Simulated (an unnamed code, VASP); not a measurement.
# Two plane-wave programs on SiNi

```
Si Ni
1.0
     3.03971    0.00000    0.00000
     0.00000    3.28312    0.00000
     0.00000    0.00000    4.74256
Si Ni
2 2
Direct
  0.50000 0.50000 0.84091
  0.00000 0.00000 0.15909
  0.50000 0.50000 0.34107
  0.00000 0.00000 0.65893
```

Change from the starting cell: equal strain along all axes, cell held, atoms relaxed: +1.5 %.

Alike in both runs: functional PBEsol; k mesh 18 × 16 × 12; occupations gaussian, width 0.1 eV; no spin polarisation.

The unnamed code relaxed the structure, and its values are those at the end. VASP's run is a single point on that final structure, the one shown.

```csv
,VASP,unnamed code
version,VASP 6.6.1,unnamed code
potentials or method,"VASP PAW PBE potentials, release 64 (Si, Ni)","scalar-relativistic, plane waves, PAW"
plane-wave cutoff (eV),520,420
valence electrons in the cell,28,44
```

The unnamed code gave:

```
gap on the k mesh at the Fermi level (eV) : none
pressure (GPa)                            : -7.8
rms of the force components (eV/Å)        : 0.001
```

**Question.** What did VASP give for the same quantities?

**Answer.** gap on the k mesh at the Fermi level (eV): none; pressure (GPa): -7.6; rms of the force components (eV/Å): 0.004.

VASP's potentials were made for PBE, not for PBEsol. A gap of «none» marks a metal or a gap that the smearing closes. VASP's potentials hold 28 valence electrons a cell and the unnamed code's 44, so a difference there can come from the potentials and not from the codes. The unnamed code's warnings: stress scf threshold loose.

Time and hardware:

- unnamed code: 165 s of wall time on 1 thread of an Arm Neoverse V1, started by `dft run input.yaml --threads 1 --pin off --max-ram 2560MiB --backend cpu --events-out ev --progress --plain --runs-dir out`.

Each time is that of a single run on a shared host, so it is rough. The unnamed code's time covers its whole relaxation, of 4 steps. The unnamed code was a development build. These times show the scale of the cost.
